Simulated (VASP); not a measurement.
# BiO (R3m) in VASP: further runs, part 2 of 3

VASP 6.6.1. Earlier steps stand in the parts before.

## (3) Single point, PBE

The input, INCAR:

```
SYSTEM = BiO
PREC = Accurate
ENCUT = 600
EDIFF = 1E-6
ISMEAR = 1
SIGMA = 0.42
LREAL = .FALSE.
LASPH = .TRUE.
NELM = 120
ALGO = Normal
ISIF = 2
LWAVE = .FALSE.
LCHARG = .TRUE.
GGA = PE
LELF = .TRUE.
LVHAR = .TRUE.
NBANDS = 18
GGA_COMPAT = .FALSE.
```

The input, KPOINTS:

```
Automatic mesh
0
G
  6 6 6
  0 0 0
```

The input, POSCAR:

```
BiO
1.0
    1.9998985427      1.1546419620      3.1223286876
   -1.9998985427      1.1546419620      3.1223286876
    0.0000000000     -2.3092839240      3.1223286876
Bi O
1 1
Direct
    0.0072720000      0.0072720000      0.0072720000
    0.2677280000      0.2677280000      0.2677280000
```

Potentials or basis: VASP PAW PBE potentials, release 64 (Bi_d, O).

Run with:

```
cat potpaw_PBE.64/Bi_d/POTCAR potpaw_PBE.64/O/POTCAR > POTCAR
mpirun -np 1 vasp_std > vasp.out
```

Run time: 18 s. Hardware: 1 thread of Intel Xeon Platinum 8375C at 2.90GHz (Ice Lake), shared host; peak memory 0.19 GiB.

It converged, with:

| Item | Value |
| --- | --- |
| Free energy | -9.8952 eV |
| Pressure | 0.4 GPa |
| Largest force | 0.023 eV/Å |
| Band gap on the k mesh | zero (an odd number of electrons rules out a gap without spin polarisation) |

Forces on the atoms (eV/Å):
```
Bi   0.000  0.000  0.023
O    0.000  0.000 -0.023
```

Stress tensor (GPa, compression positive):
```
0.51 0.00 0.00
0.00 0.51 0.00
0.00 0.00 0.20
```

Levels at points of the mesh, in eV from the Fermi level:
```tsv
k point	band 7	band 8	band 9	band 10	band 11	band 12	band 13	band 14
(0.00, 0.00, 0.00)	-10.34	-4.34	-4.34	-4.09	2.12	2.12	2.42	5.37
(0.50, 0.00, 0.00)	-11.47	-4.86	-4.65	-4.56	0.22	2.52	2.84	6.63
(0.50, 0.50, 0.00)	-11.51	-5.71	-5.43	-2.73	-1.96	3.20	3.21	4.59
(0.50, 0.50, 0.50)	-11.07	-5.13	-4.87	-4.87	0.42	2.31	2.31	6.34
```

Caveat: so wide a smearing shifts energies and pressures; spin-orbit coupling is left out, which moves the levels of the heavy elements; an odd number of electrons without spin polarisation forces a metal; a magnetic or distorted state may lie lower.

## (4) Single point, PBE

The input, INCAR:

```
SYSTEM = BiO
  PREC = Accurate
  ENCUT = 600
  EDIFF = 1E-6
  ISMEAR = 0
  SIGMA = 0.27211386245988
  LREAL = .FALSE.
  LASPH = .TRUE.
  NELM = 120
  ALGO = Normal
  ISIF = 2
  LWAVE = .FALSE.
  LCHARG = .FALSE.
  GGA = PE
  ISYM = 0
  NBANDS = 18
  GGA_COMPAT = .FALSE.
```

The input, KPOINTS:

```
regular mesh
0
G
  5 3 7
  0 0 0
```

POSCAR is that of step 3.

Potentials or basis: VASP PAW PBE potentials, release 64 (Bi_d, O).

Run with:

```
cat potpaw_PBE.64/Bi_d/POTCAR potpaw_PBE.64/O/POTCAR > POTCAR
mpirun -np 1 vasp_std > vasp.out
```

OUTCAR:

```text
SYSTEM = BiO
   PREC = Accurate
   ENCUT = 600
   EDIFF = 1E-6
   ISMEAR = 0
   LREAL = .FALSE.
   LASPH = .TRUE.
   NELM = 120
   ISIF = 2
   GGA = PE
   ISYM = 0

 ion  position               nearest neighbor table
   1  0.007  0.007  0.007-   2 2.41   2 2.41   2 2.41   2 2.44
   2  0.268  0.268  0.268-   1 2.41   1 2.41   1 2.41   1 2.44

IMPORTANT INFORMATION: All symmetrisations will be switched off!
NOSYMM: (Re-)initialisation of all symmetry stuff for point group C_1.

----------------------------------------------------------------------------------------

                                     Primitive cell

  volume of cell :      43.2599

  direct lattice vectors                    reciprocal lattice vectors
     1.999898543  1.154641962  3.122328688     0.250012683  0.144344890  0.106757925
    -1.999898543  1.154641962  3.122328688    -0.250012683  0.144344890  0.106757925
     0.000000000 -2.309283924  3.122328688     0.000000000 -0.288689779  0.106757925

  length of vectors
     3.883520140  3.883520140  3.883520140     0.307797082  0.307797082  0.307797082

  position of ions in fractional coordinates (direct lattice)
     0.007272000  0.007272000  0.007272000
     0.267728000  0.267728000  0.267728000

  ion indices of the primitive-cell ions
   primitive index   ion index
                 1           1
                 2           2

----------------------------------------------------------------------------------------

 KPOINTS: regular mesh

Automatic generation of k-mesh.
 Grid dimensions read from file:
 generate k-points for:    5    3    7

 Generating k-lattice:

  Cartesian coordinates                     Fractional coordinates (reciprocal lattice)
     0.050002537  0.028868978  0.021351585     0.200000000  0.000000000  0.000000000
    -0.083337561  0.048114963  0.035585975     0.000000000  0.333333333 -0.000000000
[... 95 lines left out ...]
   ISMEAR =     0;   SIGMA  =   0.27  broadening in eV -4-tet -1-fermi 0-gaus
   EFERMI_NEDOS =   21; number of points for ismear=-14 and -15
   IALGO  =     38    algorithm
   IMIX   =      4    mixing-type and parameters
     AMIX     =   0.40;   BMIX     =  1.00
     AMIX_MAG =   1.60;   BMIX_MAG =  1.00
  volume/ion in A,a.u.               =      21.63       145.97
  Fermi-wavevector in a.u.,A,eV,Ry     =   1.286628  2.431374 22.523229  1.655411
  Thomas-Fermi vector in A             =   2.418691
   LORBIT       =      0    0 simple, 1 ext, 2 COOP (PROOUT), +10 PAW based schemes
   GGA     = PE    functional components
   LHFCALC =     F    Hartree Fock is set to
   AEXX    =    0.0000 exact exchange contribution
   IVDW    =     0    specifies the selected vdW correction
   LEPSILON=     F    determine dielectric tensor
   LRPA    =     F    only Hartree local field effects (RPA)
 non-spin polarized calculation
 Gauss-broadening in eV      SIGMA  =   0.27
  energy-cutoff  :      600.00
  volume of cell :       43.26
 maximum number of plane-waves:      1452
   NGX = 15   NGY = 15   NGZ = 15

 number of electron      20.9999999 magnetization

 Free energy of the ion-electron system (eV)
  ---------------------------------------------------
  ext. energy  EPLUGINS =         0.00000000
  ---------------------------------------------------
  free energy    TOTEN  =        -9.94365791 eV

  energy without entropy =       -9.89208975  energy(sigma->0) =       -9.91787383

 E-fermi :   6.6443     XC(G=0):  -9.7711

 val. band max:        6.6208967027   @ k =  -0.2000   0.3333   0.1429
 cond. band min:       6.6693937225   @ k =  -0.2000  -0.3333   0.4286
 fundamental gap:      0.0484970198
 Fermi energy:         6.6442942823

 k-point     1 :       0.0000    0.0000    0.0000
  band No.  band energies     occupation
      1     -17.2106      2.00000
      2     -17.1966      2.00000
      3     -17.1811      2.00000
      4     -17.1707      2.00000
      5     -17.1554      2.00000
      6     -12.9964      2.00000
[... 481 lines left out ...]
      5     -17.1434      2.00000
      6     -12.5995      2.00000
[... 10 lines left out ...]
     17      17.0232      0.00000
     18      20.3581      0.00000

 [... further k-points ...]

------------------------ aborting loop because EDIFF is reached ----------------------------------------

  FORCE on cell =-STRESS in cart. coord.  units (eV):
  Direction    XX          YY          ZZ          XY          YZ          ZX
  --------------------------------------------------------------------------------------
  -------------------------------------------------------------------------------------
  Total        0.1349196      0.1724544     -0.0663081      0.1679953     -0.0895081      0.1299039
  in kB        4.9968960      6.3870419     -2.4557951      6.2218913     -3.3150316      4.8111343
  external PRESSURE =       2.9760476 kB  Pullay stress =       0.0000000 kB

 VOLUME and BASIS-vectors are now :
 -----------------------------------------------------------------------------
  energy-cutoff  :      600.00
  volume of cell :       43.26
      direct lattice vectors                 reciprocal lattice vectors
     1.999898543  1.154641962  3.122328688     0.250012683  0.144344890  0.106757925
    -1.999898543  1.154641962  3.122328688    -0.250012683  0.144344890  0.106757925
     0.000000000 -2.309283924  3.122328688     0.000000000 -0.288689779  0.106757925

 POSITION                                       TOTAL-FORCE (eV/Angst)
 -----------------------------------------------------------------------------------
      0.00000      0.00000      0.06812        -0.044873      0.016201     -0.009085
      0.00000      0.00000      2.50780         0.044873     -0.016201      0.009085
 -----------------------------------------------------------------------------------
    total drift:                                0.000033     -0.000029     -0.000280

  FREE ENERGIE OF THE ION-ELECTRON SYSTEM (eV)
  ---------------------------------------------------
  free  energy   TOTEN  =        -9.9436579138 eV

  energy  without entropy=       -9.8920897528  energy(sigma->0) =       -9.91787383
```

stdout:

```text
POSCAR found type information on POSCAR BiO
 POSCAR found :  2 types and       2 ions
 scaLAPACK will be used
 LDA part: xc-table for (Slater+PW92), standard interpolation
 -----------------------------------------------------------------------------
|                                                                             |
|           W    W    AA    RRRRR   N    N  II  N    N   GGGG   !!!           |
|           W    W   A  A   R    R  NN   N  II  NN   N  G    G  !!!           |
|           W    W  A    A  R    R  N N  N  II  N N  N  G       !!!           |
|           W WW W  AAAAAA  RRRRR   N  N N  II  N  N N  G  GGG   !            |
|           WW  WW  A    A  R   R   N   NN  II  N   NN  G    G                |
|           W    W  A    A  R    R  N    N  II  N    N   GGGG   !!!           |
|                                                                             |
|     Your reciprocal lattice and k-lattice belong to different lattice       |
|     classes:                                                                |
|                                                                             |
|        The reciprocal lattice is rhombohedral (trigonal),                   |
|        whereas your k-lattice is triclinic.                                 |
|                                                                             |
|     Results are often still useful ...                                      |
|                                                                             |
 -----------------------------------------------------------------------------

 POSCAR, INCAR and KPOINTS ok, starting setup
 FFT: planning ... GRIDC
 FFT: planning ... GRID_SOFT
 FFT: planning ... GRID
 WAVECAR not read
 entering main loop
```

Wall time 26 s (1 thread of Intel Xeon Platinum 8375C at 2.90GHz (Ice Lake), shared host); peak memory 0.2 GiB.

Results:

| Item | Value |
| --- | --- |
| Free energy | -9.9437 eV |
| Pressure | 0.3 GPa |
| Largest force | 0.049 eV/Å |
| Band gap on the k mesh | zero (an odd number of electrons rules out a gap without spin polarisation) |

Forces on the atoms (eV/Å):
```
Bi  -0.045  0.016 -0.009
O    0.045 -0.016  0.009
```

Stress tensor (GPa, compression positive):
```
 0.50  0.62  0.48
 0.62  0.64 -0.33
 0.48 -0.33 -0.25
```

Caveat: the k points lie up to 0.55 Å⁻¹ apart, too coarse for converged energies and pressures of a metal; spin-orbit coupling is left out, which moves the levels of the heavy elements; an odd number of electrons without spin polarisation forces a metal; a magnetic or distorted state may lie lower.

## (5) Single point, PBE, collinear spin, ferromagnetic start

The input, INCAR:

```
PREC     = Accurate       # precision mode
ENCUT    = 600            # plane-wave cutoff, eV
EDIFF    = 1E-6           # SCF threshold, eV
ISMEAR   = 0              # smearing method
SIGMA    = 0.1            # smearing width, eV
LREAL    = False          # projectors in reciprocal space
LASPH    = True           # aspherical terms in the spheres
NELM     = 200            # most SCF steps
ALGO     = Normal         # electronic algorithm
ISIF     = 2              # what is computed and relaxed
LWAVE    = False          # write WAVECAR
LCHARG   = False          # write CHGCAR
ISPIN    = 2              # spin polarisation
MAGMOM   = 0.93 2.59      # initial moments
LORBIT   = 11             # projections on sites
NUPDOWN  = 6.0            # fixed moment
GGA      = PE             # functional
NBANDS   = 22             # bands
GGA_COMPAT= False
```

The input, KPOINTS:

```
Automatic mesh
0
Gamma
  6 6 6
```

POSCAR is that of step 4.

Run with:

```
cat potpaw_PBE.64/Bi_d/POTCAR potpaw_PBE.64/O/POTCAR > POTCAR
mpirun -np 1 vasp_std > vasp.out
```

Run time: 43 s. Hardware: 1 thread of Intel Xeon Platinum 8375C at 2.90GHz (Ice Lake), shared host; peak memory 0.23 GiB.

The run converged. Its results:

```yaml
Free_energy: 7.5704 eV
Pressure: 51.1 GPa
Largest_force: 0.401 eV/Å
Net_moment: 6.00 μB per cell
Site_moments: Bi +1.82; O +1.99 μB
Valence_electrons_inside_the_program's_atomic_spheres: Bi 12.92; O 4.51
```

Forces on the atoms (eV/Å):
```
Bi   0.000  0.000 -0.401
O    0.000  0.000  0.401
```

Stress tensor (GPa, compression positive):
```
51.77  0.00  0.00
 0.00 51.77  0.00
 0.00  0.00 49.82
```

Caveat: the moment is held away from its start; the cell stands under pressure; spin-orbit coupling is left out, which moves the levels of the heavy elements; the total moment is fixed, so each spin has its own Fermi level.

(Part 2 of 3 ends here.)
